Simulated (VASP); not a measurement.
Crystal: NbWS4.

```
Nb W S
1.0
     3.47292    0.00000    0.00000
    -1.73646    3.00764    0.00000
     0.00000    0.00000   13.14691
Nb W S
1 1 4
Cartesian
  0.0000 0.0000 6.5735
  0.0000 0.0000 0.0000
  0.0000 2.0051 11.5434
  0.0000 2.0051 4.8817
  1.7365 1.0025 8.2652
  1.7365 1.0025 1.6035
```

The cell was generated, and may not be a known phase.

* Program: VASP 6.6.1
* Task: relaxation of cell and atoms
* Functional: PBE
* Potentials or basis: VASP PAW PBE potentials, release 64 (Nb_sv, W_sv, S)
* Cutoff: 500 eV
* k mesh: 4 × 4 × 1
* Occupations: gaussian, width 0.15 eV
* Spin: no spin polarisation

At the start: pressure -14.5 GPa; volume 22.89 Å³/atom.

Q: How do energy, volume and symmetry change on relaxing?

A: Over 6 steps the energy falls by 179.6 meV/atom and the volume is 19.95 Å³/atom (-12.9 %); space group P-3m1 (No. 164, to 0.1 Å) before and after.

The path:
```
step  energy change (eV)  largest force (eV/Å)  pressure (GPa)  volume (Å³)
   1              0.0000                2.1755          -14.50       137.32
   2              1.7528                5.7348           42.45       100.13
   3             -1.0656                0.2882           -1.28       121.01
   4             -1.0699                0.1714           -0.43       120.30
   5             -1.0702                0.1907           -0.01       119.97
   6             -1.0776                0.0660            0.16       119.68
```

Final structure:
```
Nb W S
1.0
     3.31751    0.00000    0.00000
    -1.65875    2.87305    0.00000
     0.00000    0.00000   12.55604
Nb W S
1 1 4
Direct
  0.00000 0.00000 0.50000
  0.00000 0.00000 0.00000
  0.33333 0.66667 0.88030
  0.33333 0.66667 0.37472
  0.66667 0.33333 0.62528
  0.66667 0.33333 0.11970
```

Caveat: the k points lie up to 0.55 Å⁻¹ apart in the final cell, too coarse for converged energies and pressures of a metal; this functional lacks dispersion, which binds layers or chains, so the pressure and a relaxed spacing across them are unreliable; an odd number of electrons without spin polarisation forces a metal; a magnetic or distorted state may lie lower; the relaxation stopped at a loose force limit of 0.08 eV/Å, so its end isn't a converged minimum.

Time and hardware: the PBE cell relaxation behind this (6 atoms in its input) took 2.8 min of wall time on one MPI rank of Intel Xeon 8481C. The command was `mpirun -np 1 vasp_std > vasp.out`. The host was shared, so the time is rough.
